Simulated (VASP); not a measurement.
Here is a VASP 6.6.1 calculation.

The input INCAR:

```
SYSTEM = Si16C16Cl
PREC     = Accurate       ! precision mode
ENCUT    = 520            ! plane-wave cutoff, eV
EDIFF    = 1E-6           ! SCF threshold, eV
ISMEAR   = -1             ! smearing method
SIGMA    = 0.01           ! smearing width, eV
LREAL    = Auto         
LASPH    = .TRUE.         ! aspherical terms in the spheres
NELM     = 120            ! most SCF steps
ALGO     = Normal         ! electronic algorithm
ISIF     = 2              ! what is computed and relaxed
LWAVE    = .FALSE.        ! write WAVECAR
LCHARG   = .FALSE.        ! write CHGCAR
GGA      = PE             ! functional
NBANDS   = 90             ! bands
NELECT   = 136.0        
GGA_COMPAT= .FALSE.
```

Contents of KPOINTS:

```
regular mesh
0
G
  1 1 1
  0 0 0
```

POSCAR

```
Si16C16Cl
1.0
    6.1879230300      0.0000000600      0.0000000000
   -3.0939615600      5.3588985100      0.0000000000
    0.0000000000      0.0000000000     10.1287833600
Si C Cl
16 16 1
Direct
    0.3342951082      0.1678670572      0.9454926178
    0.1673440394      0.3343420941      0.4374941625
    0.0074047883      0.0042550357      0.6872348886
    0.0032794468      0.0021996285      0.1934003682
    0.3275062714      0.6644588323      0.9445096993
    0.1672980529      0.8340514239      0.4375637905
    0.0004008456      0.5004557812      0.6685696947
    0.0007334792      0.5008820085      0.1958114377
    0.8372974691      0.1739180928      0.9443798737
    0.6674876635      0.3343401083      0.4374888443
    0.4973750776      0.0042245229      0.6872561677
    0.4995630279      0.0022323241      0.1934327690
    0.8375600125      0.6644834070      0.9444816728
    0.6674363304      0.8343180836      0.4409212669
    0.4974491253      0.4945198047      0.6871991476
    0.4995390988      0.4985048779      0.1934797608
    0.3342280568      0.1678898315      0.7570186339
    0.1679148149      0.3337347097      0.2518288338
    0.0035587055      0.0023763747      0.4995837216
    0.0065977767      0.0038686136      0.0086933430
    0.3112549194      0.6563458384      0.7354902713
    0.1679315887      0.8352151086      0.2518399578
    0.0006006765      0.5007375083      0.4841697575
    0.0007161373      0.5008162081      0.0071630655
    0.8450236739      0.1895283954      0.7360657212
    0.6663882162      0.3337871384      0.2518407653
    0.4993450783      0.0023451549      0.4995698330
    0.4979915312      0.0038679321      0.0087610954
    0.8454525916      0.6564174058      0.7354801361
    0.6674891739      0.8343593720      0.2523650945
    0.4993448019      0.4982367472      0.4995113965
    0.4980470414      0.4954456540      0.0088970813
   -0.3334541361     -0.1671121192      0.8261518797
```

Potentials or basis: VASP PAW PBE potentials, release 64 (Si, C, Cl).

Launch:

```console
$ cat potpaw_PBE.64/Si/POTCAR potpaw_PBE.64/C/POTCAR potpaw_PBE.64/Cl/POTCAR > POTCAR
$ mpirun -np 1 vasp_gam > vasp.out
```

What does it give for the largest force?

0.076 eV/Å.

Forces on the atoms (eV/Å):
```
Si   0.000  0.001  0.009
Si  -0.008  0.003 -0.004
Si  -0.002 -0.001 -0.002
Si   0.002  0.000  0.005
Si  -0.007 -0.005  0.005
Si   0.000 -0.010 -0.003
Si   0.003  0.004  0.007
Si  -0.001  0.001 -0.003
Si   0.002  0.010  0.003
Si   0.006  0.002 -0.002
Si   0.001 -0.002 -0.005
Si  -0.002  0.001  0.006
Si   0.007 -0.003  0.004
Si  -0.001  0.002  0.005
Si   0.001  0.005 -0.001
Si   0.000 -0.003  0.006
C    0.002  0.006  0.010
C   -0.002 -0.007 -0.014
C    0.001  0.002 -0.006
C   -0.009 -0.008 -0.015
C    0.007  0.002 -0.010
C    0.000 -0.001 -0.010
C    0.001 -0.001  0.009
C   -0.003  0.002  0.012
C    0.000 -0.003 -0.012
C    0.005 -0.009 -0.014
C   -0.001  0.001 -0.002
C    0.004 -0.009 -0.016
C   -0.005  0.002 -0.002
C    0.002 -0.001 -0.017
C    0.001  0.002 -0.007
C   -0.004  0.010 -0.012
Cl   0.002  0.004  0.075
```

Caveat: the k points lie up to 1.17 Å⁻¹ apart, too coarse for converged energies, forces and pressures; the cell carries a net charge on a neutralising background, which shifts energy and pressure.

Cost: the PBE single point behind this (33 atoms in its input) needed 75 s on one MPI rank of Intel Xeon 8481C. The host was shared, so the time is rough.
